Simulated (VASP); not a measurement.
# RbBr (Fm-3m) in VASP: notebook

RbBr is run at these levels: PBEsol; tasks: elastic constants.

Everything below comes from runs of VASP 6.6.1. Logs are shortened: lines on timing, memory, paths and dates and some standing lists are left out, and cuts for length are marked.

## 1. The cell of the first run

It takes space group Fm-3m (No. 225, cubic). The conventional cell has a = 6.005 Å, b = 6.005 Å, c = 6.005 Å, α = 90.00°, β = 90.00°, γ = 90.00°. Rb (site symmetry m-3m) has 6 Br at 3.00 Å within 4.0 Å. Br (site symmetry m-3m) has 6 Rb at 3.00 Å within 4.0 Å.

## 2. Elastic constants, PBEsol

File INCAR:

```
  ALGO = Normal
  EDIFF = 1E-8
  ENCUT = 600
  GGA = PS
  IBRION = 6
  ISIF = 3
  ISMEAR = 0
  LASPH = True
  LCHARG = False
  LREAL = False
  LWAVE = False
  NBANDS = 15
  NELM = 100
  NFREE = 2
  NSW = 1
  POTIM = 0.015
  PREC = Accurate
  SIGMA = 0.01
```

File KPOINTS:

```
k-points
0
Gamma
  6 6 6
```

File POSCAR:

```
RbBr
1.0
    0.0000000000      3.0025031110      3.0025031110
    3.0025031110      0.0000000000      3.0025031110
    3.0025031110      3.0025031110      0.0000000000
Rb Br
1 1
Direct
    0.0000000000      0.0000000000      0.0000000000
    0.5000000000      0.5000000000      0.5000000000
```

Potentials or basis: VASP PAW PBE potentials, release 64 (Rb_sv, Br).

Launch:

```bash
$ cat potpaw_PBE.64/Rb_sv/POTCAR potpaw_PBE.64/Br/POTCAR > POTCAR
$ mpirun -np 1 vasp_std > vasp.out
```

OUTCAR:

```text
EDIFF = 1E-8
   ENCUT = 600
   GGA = PS
   IBRION = 6
   ISIF = 3
   ISMEAR = 0
   LASPH = True
   LREAL = False
   NELM = 100
   NFREE = 2
   NSW = 1
   POTIM = 0.015
   PREC = Accurate

 ion  position               nearest neighbor table
   1  0.000  0.000  0.000-   2 3.00   2 3.00   2 3.00   2 3.00   2 3.00   2 3.00
   2  0.500  0.500  0.500-   1 3.00   1 3.00   1 3.00   1 3.00   1 3.00   1 3.00

  LATTYP: Found a face centered cubic cell.
 ALAT       =     6.0050062220

  Lattice vectors:

 A1 = (   0.0000000000,   3.0025031110,   3.0025031110)
 A2 = (   3.0025031110,   0.0000000000,   3.0025031110)
 A3 = (   3.0025031110,   3.0025031110,   0.0000000000)

Analysis of symmetry for initial positions (statically):
=====================================================================
 Subroutine PRICEL returns:
 Original cell was already a primitive cell.

 Routine SETGRP: Setting up the symmetry group for a
 face centered cubic supercell.

 Subroutine GETGRP returns: Found 48 space group operations
 (whereof 48 operations were pure point group operations)
 out of a pool of 48 trial point group operations.

The static configuration has the point symmetry O_h .

Analysis of symmetry for dynamics (positions and initial velocities):
=====================================================================
 Subroutine PRICEL returns:
 Original cell was already a primitive cell.

 Routine SETGRP: Setting up the symmetry group for a
 face centered cubic supercell.

 Subroutine GETGRP returns: Found 48 space group operations
 (whereof 48 operations were pure point group operations)
 out of a pool of 48 trial point group operations.

The dynamic configuration has the point symmetry O_h .

 Subroutine INISYM returns: Found 48 space group operations
 (whereof 48 operations are pure point group operations),
 and found     1 'primitive' translations

----------------------------------------------------------------------------------------

                                     Primitive cell

  volume of cell :      54.1353

  direct lattice vectors                    reciprocal lattice vectors
     0.000000000  3.002503111  3.002503111    -0.166527721  0.166527721  0.166527721
     3.002503111  0.000000000  3.002503111     0.166527721 -0.166527721  0.166527721
     3.002503111  3.002503111  0.000000000     0.166527721  0.166527721 -0.166527721

  length of vectors
     4.246180621  4.246180621  4.246180621     0.288434473  0.288434473  0.288434473

  position of ions in fractional coordinates (direct lattice)
     0.000000000  0.000000000  0.000000000
     0.500000000  0.500000000  0.500000000

  ion indices of the primitive-cell ions
   primitive index   ion index
                 1           1
                 2           2

----------------------------------------------------------------------------------------

 KPOINTS: k-points

Automatic generation of k-mesh.
 Grid dimensions read from file:
 generate k-points for:    6    6    6

 Generating k-lattice:

  Cartesian coordinates                     Fractional coordinates (reciprocal lattice)
    -0.027754620  0.027754620  0.027754620     0.166666667  0.000000000  0.000000000
     0.027754620 -0.027754620  0.027754620     0.000000000  0.166666667  0.000000000
     0.027754620  0.027754620 -0.027754620     0.000000000  0.000000000  0.166666667

  Length of vectors
[... 99 lines left out ...]

  FORCE on cell =-STRESS in cart. coord.  units (eV):
  Direction    XX          YY          ZZ          XY          YZ          ZX
  --------------------------------------------------------------------------------------
  -------------------------------------------------------------------------------------
  Total        5.1388710      5.1388710      5.1388710     -0.0000000      0.0000000      0.0000000
  in kB      152.0890356    152.0890356    152.0890356     -0.0000000      0.0000000      0.0000000
  external PRESSURE =     152.0890356 kB  Pullay stress =       0.0000000 kB
[... 89 lines left out ...]
  FREE ENERGIE OF THE ION-ELECTRON SYSTEM (eV)
  ---------------------------------------------------
  free  energy   TOTEN  =        -5.4356828971 eV

  energy  without entropy=       -5.4356828971  energy(sigma->0) =       -5.43568290

[... ionic steps 4 to 14 ...]

--------------------------------------- Ionic step       15  -------------------------------------------

 number of electron      15.9999999 magnetization

------------------------ aborting loop because EDIFF is reached ----------------------------------------
[... 67 lines left out ...]
--------------------------------------- Ionic step       17  -------------------------------------------

 number of electron      15.9999999 magnetization

 Free energy of the ion-electron system (eV)
  ---------------------------------------------------
  ext. energy  EPLUGINS =         0.00000000
  ---------------------------------------------------
  free energy    TOTEN  =        -5.52000955 eV

  energy without entropy =       -5.52000955  energy(sigma->0) =       -5.52000955

 E-fermi :   0.2831     XC(G=0):  -9.1647

 val. band max:        0.2175978226   @ k =   0.0000   0.0000   0.0000
 cond. band min:       4.7807581668   @ k =   0.0000   0.5000   0.5000
 fundamental gap:      4.5631603442
 Fermi energy:         0.2831129855

 k-point     1 :       0.0000    0.0000    0.0000
  band No.  band energies     occupation
      1     -23.6533      2.00000
      2     -12.5682      2.00000
      3      -7.7627      2.00000
      4      -7.7624      2.00000
      5      -7.7624      2.00000
      6       0.2172      2.00000
      7       0.2172      2.00000
      8       0.2176      2.00000
      9       5.6114      0.00000
     10       7.1030      0.00000
     11       7.1033      0.00000
     12       7.1033      0.00000
     13       8.3748      0.00000
     14       8.3756      0.00000
[... 401 lines left out ...]
      2     -12.7002      2.00000
      3      -8.3477      2.00000
      4      -7.8922      2.00000
      5      -7.7161      2.00000
      6      -1.0015      2.00000
      7      -0.4837      2.00000
      8      -0.1196      2.00000
      9       6.9011      0.00000
     10       8.4837      0.00000
     11      10.0063      0.00000
     12      10.3215      0.00000
     13      11.3080      0.00000
     14      12.2544      0.00000
     15      14.3498      0.00000

 [... further k-points ...]
[... 5 lines left out ...]
  --------------------------------------------------------------------------------------
  -------------------------------------------------------------------------------------
  Total        5.1450941      5.1376765      5.1376765      0.0000000      0.0000000      0.0000000
  in kB      152.2732126    152.0536835    152.0536835      0.0000000      0.0000000      0.0000000
  external PRESSURE =     152.1268599 kB  Pullay stress =       0.0000000 kB
[... 17 lines left out ...]
  FREE ENERGIE OF THE ION-ELECTRON SYSTEM (eV)
  ---------------------------------------------------
  free  energy   TOTEN  =        -5.5200095533 eV

  energy  without entropy=       -5.5200095533  energy(sigma->0) =       -5.52000955

 INTERNAL STRAIN TENSORS FROM STRAINED CELLS
 ============================================

 INTERNAL STRAIN TENSOR FOR ION    1 for displacements in x,y,z  (eV/Angst):
          X           Y           Z          XY          YZ          ZX
  --------------------------------------------------------------------------------
  x    -0.00000     0.00000    -0.00000     0.00000    -0.00000     0.00000
  y     0.00000    -0.00000     0.00000     0.00000    -0.00000    -0.00000
  z    -0.00000    -0.00000    -0.00000     0.00000     0.00000     0.00000

 INTERNAL STRAIN TENSORS FROM DISPLACED ATOMS
 ============================================

 INTERNAL STRAIN TENSOR FOR ION    1 for displacements in x,y,z  (eV/Angst):
          X           Y           Z          XY          YZ          ZX
  --------------------------------------------------------------------------------
  x     0.00000     0.00000     0.00000     0.00000     0.00000     0.00000
  y     0.00000     0.00000     0.00000     0.00000     0.00000     0.00000
  z     0.00000     0.00000     0.00000     0.00000     0.00000     0.00000

 INTERNAL STRAIN TENSOR FOR ION    2 for displacements in x,y,z  (eV/Angst):
          X           Y           Z          XY          YZ          ZX
  --------------------------------------------------------------------------------
  x     0.00000     0.00000     0.00000     0.00000     0.00000     0.00000
  y     0.00000     0.00000     0.00000     0.00000     0.00000     0.00000
  z     0.00000     0.00000     0.00000     0.00000     0.00000     0.00000

 Eigenvectors and eigenvalues of the dynamical matrix
 ----------------------------------------------------

   1 f  =    5.484025 THz    34.457145 2PiTHz  182.927381 cm-1    22.680095 meV
             X         Y         Z           dx          dy          dz
      0.000000  0.000000  0.000000     0.140683   -0.669542    0.123392
      3.002503  3.002503  3.002503    -0.145462    0.692286   -0.127584
[... 21 lines left out ...]
   6 f/i=    0.000692 THz     0.004346 2PiTHz    0.023071 cm-1     0.002860 meV
             X         Y         Z           dx          dy          dz
      0.000000  0.000000  0.000000     0.482284   -0.508280    0.160470
      3.002503  3.002503  3.002503     0.466439   -0.491581    0.155198

--------------------------------------------------------------------------------------------------------

 ELASTIC MODULI CONTR FROM IONIC RELAXATION (kBar)
 Direction    XX          YY          ZZ          XY          YZ          ZX
 --------------------------------------------------------------------------------
 XX           0.0000      0.0000      0.0000      0.0000      0.0000      0.0000
 YY           0.0000      0.0000      0.0000      0.0000      0.0000      0.0000
 ZZ           0.0000      0.0000      0.0000      0.0000      0.0000      0.0000
 XY           0.0000      0.0000      0.0000      0.0000      0.0000      0.0000
 YZ           0.0000      0.0000      0.0000      0.0000      0.0000      0.0000
 ZX           0.0000      0.0000      0.0000      0.0000      0.0000      0.0000
 --------------------------------------------------------------------------------

 TOTAL ELASTIC MODULI (kBar)
 Direction    XX          YY          ZZ          XY          YZ          ZX
 --------------------------------------------------------------------------------
 XX        1803.1192     32.7242     32.7242      0.0000     -0.0000     -0.0000
 YY          32.7242   1803.1192     32.7242     -0.0000      0.0000      0.0000
 ZZ          32.7242     32.7242   1803.1192      0.0000      0.0000     -0.0000
 XY           0.0000     -0.0000      0.0000    -78.3631      0.0000      0.0000
 YZ          -0.0000      0.0000      0.0000      0.0000    -78.3631      0.0000
 ZX          -0.0000      0.0000     -0.0000      0.0000      0.0000    -78.3631
 --------------------------------------------------------------------------------
```

Wall time 5.8 min (1 thread of Intel Xeon Platinum 8488C (Sapphire Rapids), shared host); peak memory 0.29 GiB.

Results:

```
Elastic constants C11, C12, C44                         : 196, 18, -8 GPa
Voigt bulk modulus                                      : 77 GPa
Highest phonon frequency at Γ, LO-TO splitting left out : 183 cm⁻¹
```

Phonon frequencies in cm⁻¹ (negative: imaginary):
```csv
q point,frequencies
"(0.000, 0.000, 0.000)",0 0 0 183 183 183
```

Elastic tensor in Voigt notation (GPa, in the Cartesian axes of the cell as first typed):
```
196  18  18   0   0   0
 18 196  18   0   0   0
 18  18 196   0   0   0
  0   0   0  -8   0   0
  0   0   0   0  -8   0
  0   0   0   0   0  -8
```

Clamped-ion elastic tensor (GPa):
```
196  18  18   0   0   0
 18 196  18   0   0   0
 18  18 196   0   0   0
  0   0   0  -8   0   0
  0   0   0   0  -8   0
  0   0   0   0   0  -8
```

Pressure term: the cell is under a pressure of 15.2 GPa, the mean of the first three numbers on the first "in kB" line of OUTCAR. By convention, VASP's IBRION = 6 tables give the curvature of the energy in logarithmic strain, while the moduli and stability follow from the slopes of stress against strain. In a stressed cell the two differ by the pressure in the nine constants of the upper-left block (C11, C12, …, C33). So 15.2 GPa was added to those nine, and the others, such as C44, are unchanged. That makes C11 196 GPa in place of 180, and the Voigt bulk modulus 77 GPa in place of 62. The table in the OUTCAR excerpt is as VASP printed it.

Caveat: the cell is under stress, which shifts elastic constants; the elastic tensor has a negative eigenvalue, so either the cell is unstable as it stands or the mesh is too thin; the PAW data sets were made with another functional, which shifts forces and pressure a little.

## 3. Elastic constants, PBEsol

This run uses another cell than the first one, of 29.18 Å³/atom, 1.078 times its volume.

INCAR: that of step 2 with these lines changed.

```diff
@@ -12,3 +12,3 @@
   NBANDS = 15
-  NELM = 100
+  NELM = 60
   NFREE = 2
```

KPOINTS is that of step 2.

File POSCAR:

```
RbBr
1.0
    0.0000000000      3.0787285772      3.0787285772
    3.0787285772      0.0000000000      3.0787285772
    3.0787285772      3.0787285772      0.0000000000
Rb Br
1 1
Direct
    0.0000000000      0.0000000000      0.0000000000
    0.5000000000      0.5000000000      0.5000000000
```

Potentials or basis: VASP PAW PBE potentials, release 64 (Rb_sv, Br).

Launch:

```bash
$ cat potpaw_PBE.64/Rb_sv/POTCAR potpaw_PBE.64/Br/POTCAR > POTCAR
$ mpirun -np 1 vasp_std > vasp.out
```

It took 6.1 min on 1 thread of Intel Xeon Platinum 8488C (Sapphire Rapids), shared host; peak memory 0.3 GiB.

It converged, with:

- Elastic constants C11, C12, C44: 146, 14, -4 GPa
- Voigt bulk modulus: 58 GPa
- Highest phonon frequency at Γ, LO-TO splitting left out: 163 cm⁻¹

Phonon frequencies in cm⁻¹ (negative: imaginary):
| q point | frequencies |
| --- | --- |
| (0.000, 0.000, 0.000) | 0 0 0 163 163 163 |

Elastic tensor in Voigt notation (GPa, in the Cartesian axes of the cell as first typed):
```
146  14  14   0   0   0
 14 146  14   0   0   0
 14  14 146   0   0   0
  0   0   0  -4   0   0
  0   0   0   0  -4   0
  0   0   0   0   0  -4
```

Clamped-ion elastic tensor (GPa):
```
146  14  14   0   0   0
 14 146  14   0   0   0
 14  14 146   0   0   0
  0   0   0  -4   0   0
  0   0   0   0  -4   0
  0   0   0   0   0  -4
```

Pressure term: here the cell is under a pressure of 10.2 GPa, so 10.2 GPa was added to the nine constants of the upper-left block (C11, C12, …, C33). That makes C11 146 GPa in place of 136, and the Voigt bulk modulus 58 GPa in place of 48.

Caveat: the cell is under stress, which shifts elastic constants; the elastic tensor has a negative eigenvalue, so either the cell is unstable as it stands or the mesh is too thin; the PAW data sets were made with another functional, which shifts forces and pressure a little.

## 4. Elastic constants, PBEsol

This run uses another cell than the first one, of 30.96 Å³/atom, 1.144 times its volume.

File INCAR:

```
SYSTEM = RbBr
ALGO = Normal ; EDIFF = 1E-8
ENCUT = 600 ; GGA = PS
IBRION = 6 ; ISIF = 3
ISMEAR = 0 ; LASPH = .TRUE.
LCHARG = .FALSE. ; LREAL = .FALSE.
LWAVE = .FALSE. ; NBANDS = 15
NELM = 80 ; NFREE = 2
NSW = 1 ; POTIM = 0.015
PREC = Accurate ; SIGMA = 0.01
```

File KPOINTS:

```
k-points
0
G
  6 6 6
  0 0 0
```

File POSCAR:

```
RbBr
1.0
    0.0000000000      3.1401919685      3.1401919685
    3.1401919685      0.0000000000      3.1401919685
    3.1401919685      3.1401919685      0.0000000000
Rb Br
1 1
Direct
    0.0000000000      0.0000000000      0.0000000000
    0.5000000000      0.5000000000      0.5000000000
```

Potentials or basis: VASP PAW PBE potentials, release 64 (Rb_sv, Br).

Launch:

```bash
$ cat potpaw_PBE.64/Rb_sv/POTCAR potpaw_PBE.64/Br/POTCAR > POTCAR
$ mpirun -np 1 vasp_std > vasp.out
```

OUTCAR:

```text
SYSTEM = RbBr
   EDIFF = 1E-8
   ENCUT = 600
   GGA = PS
   IBRION = 6
   ISIF = 3
   ISMEAR = 0
   LASPH = .TRUE.
   LREAL = .FALSE.
   NELM = 80
   NFREE = 2
   NSW = 1
   POTIM = 0.015
   PREC = Accurate

 ion  position               nearest neighbor table
   1  0.000  0.000  0.000-   2 3.14   2 3.14   2 3.14   2 3.14   2 3.14   2 3.14
   2  0.500  0.500  0.500-   1 3.14   1 3.14   1 3.14   1 3.14   1 3.14   1 3.14

  LATTYP: Found a face centered cubic cell.
 ALAT       =     6.2803839370

  Lattice vectors:

 A1 = (   0.0000000000,   3.1401919685,   3.1401919685)
[... 848 lines left out ...]
          X           Y           Z          XY          YZ          ZX
  --------------------------------------------------------------------------------
  x     0.00000     0.00000     0.00000     0.00000     0.00000     0.00000
  y     0.00000     0.00000     0.00000     0.00000     0.00000     0.00000
  z     0.00000     0.00000     0.00000     0.00000     0.00000     0.00000

 INTERNAL STRAIN TENSOR FOR ION    2 for displacements in x,y,z  (eV/Angst):
          X           Y           Z          XY          YZ          ZX
  --------------------------------------------------------------------------------
  x     0.00000     0.00000     0.00000     0.00000     0.00000     0.00000
  y     0.00000     0.00000     0.00000     0.00000     0.00000     0.00000
  z     0.00000     0.00000     0.00000     0.00000     0.00000     0.00000

 Eigenvectors and eigenvalues of the dynamical matrix
 ----------------------------------------------------

   1 f  =    4.403686 THz    27.669172 2PiTHz  146.891138 cm-1    18.212172 meV
             X         Y         Z           dx          dy          dz
      0.000000  0.000000  0.000000     0.679144   -0.113329    0.097553
      3.140192  3.140192  3.140192    -0.701803    0.117110   -0.100807
[... 21 lines left out ...]
   6 f/i=    0.001845 THz     0.011594 2PiTHz    0.061551 cm-1     0.007631 meV
             X         Y         Z           dx          dy          dz
      0.000000  0.000000  0.000000    -0.108022   -0.192069   -0.683992
      3.140192  3.140192  3.140192    -0.104535   -0.185868   -0.661908

--------------------------------------------------------------------------------------------------------

 ELASTIC MODULI CONTR FROM IONIC RELAXATION (kBar)
 Direction    XX          YY          ZZ          XY          YZ          ZX
 --------------------------------------------------------------------------------
 XX           0.0000      0.0000      0.0000      0.0000      0.0000      0.0000
 YY           0.0000      0.0000      0.0000      0.0000      0.0000      0.0000
 ZZ           0.0000      0.0000      0.0000      0.0000      0.0000      0.0000
 XY           0.0000      0.0000      0.0000      0.0000      0.0000      0.0000
 YZ           0.0000      0.0000      0.0000      0.0000      0.0000      0.0000
 ZX           0.0000      0.0000      0.0000      0.0000      0.0000      0.0000
 --------------------------------------------------------------------------------

 TOTAL ELASTIC MODULI (kBar)
 Direction    XX          YY          ZZ          XY          YZ          ZX
 --------------------------------------------------------------------------------
 XX        1074.0844     40.3717     40.3717     -0.0000     -0.0000      0.0000
 YY          40.3717   1074.0844     40.3717     -0.0000     -0.0000      0.0000
 ZZ          40.3717     40.3717   1074.0844      0.0000     -0.0000      0.0000
 XY          -0.0000     -0.0000      0.0000    -11.6821      0.0000      0.0000
 YZ          -0.0000     -0.0000     -0.0000      0.0000    -11.6821      0.0000
 ZX           0.0000      0.0000      0.0000      0.0000      0.0000    -11.6821
 --------------------------------------------------------------------------------
```

OSZICAR:

```text
N       E                     dE             d eps       ncg     rms          rms(c)
DAV:   1     0.861038004508E+02    0.86104E+02   -0.76191E+03   480   0.106E+03
DAV:   2    -0.961567258023E+00   -0.87065E+02   -0.76896E+02   650   0.177E+02
DAV:   3    -0.607619003872E+01   -0.51146E+01   -0.50932E+01   628   0.451E+01
[... 200 lines left out ...]
DAV:   4    -0.604144414347E+01    0.27462E-04   -0.12548E-04  1061   0.611E-02    0.193E-02
DAV:   5    -0.604144647034E+01   -0.23269E-05   -0.18262E-05  1040   0.229E-02    0.453E-03
DAV:   6    -0.604144658052E+01   -0.11017E-06   -0.95704E-07  1159   0.627E-03    0.453E-03
DAV:   7    -0.604144655455E+01    0.25964E-07   -0.68828E-08  1110   0.189E-03    0.218E-03
DAV:   8    -0.604144655442E+01    0.13824E-09   -0.39995E-08  1096   0.112E-03
  17 F= -.60414466E+01 E0= -.60414466E+01  d E =-.166279E-20
```

It took 6 min on 1 thread of Intel Xeon Platinum 8488C (Sapphire Rapids), shared host; peak memory 0.29 GiB.

What came out:

- Elastic constants C11, C12, C44: 115, 11, -1 GPa
- Voigt bulk modulus: 46 GPa
- Highest phonon frequency at Γ, LO-TO splitting left out: 147 cm⁻¹

Phonon frequencies in cm⁻¹ (negative: imaginary):
| q point | frequencies |
| --- | --- |
| (0.000, 0.000, 0.000) | 0 0 0 147 147 147 |

Elastic tensor in Voigt notation (GPa, in the Cartesian axes of the cell as first typed):
```
115  11  11   0   0   0
 11 115  11   0   0   0
 11  11 115   0   0   0
  0   0   0  -1   0   0
  0   0   0   0  -1   0
  0   0   0   0   0  -1
```

Clamped-ion elastic tensor (GPa):
```
115  11  11   0   0   0
 11 115  11   0   0   0
 11  11 115   0   0   0
  0   0   0  -1   0   0
  0   0   0   0  -1   0
  0   0   0   0   0  -1
```

Pressure term: here the cell is under a pressure of 7.1 GPa, so 7.1 GPa was added to the nine constants of the upper-left block (C11, C12, …, C33). That makes C11 115 GPa in place of 107, and the Voigt bulk modulus 46 GPa in place of 38. The table in the OUTCAR excerpt is as VASP printed it.

Caveat: the cell is under stress, which shifts elastic constants; the elastic tensor has a negative eigenvalue, so either the cell is unstable as it stands or the mesh is too thin; the PAW data sets were made with another functional, which shifts forces and pressure a little.

[end of part 1 of 2]
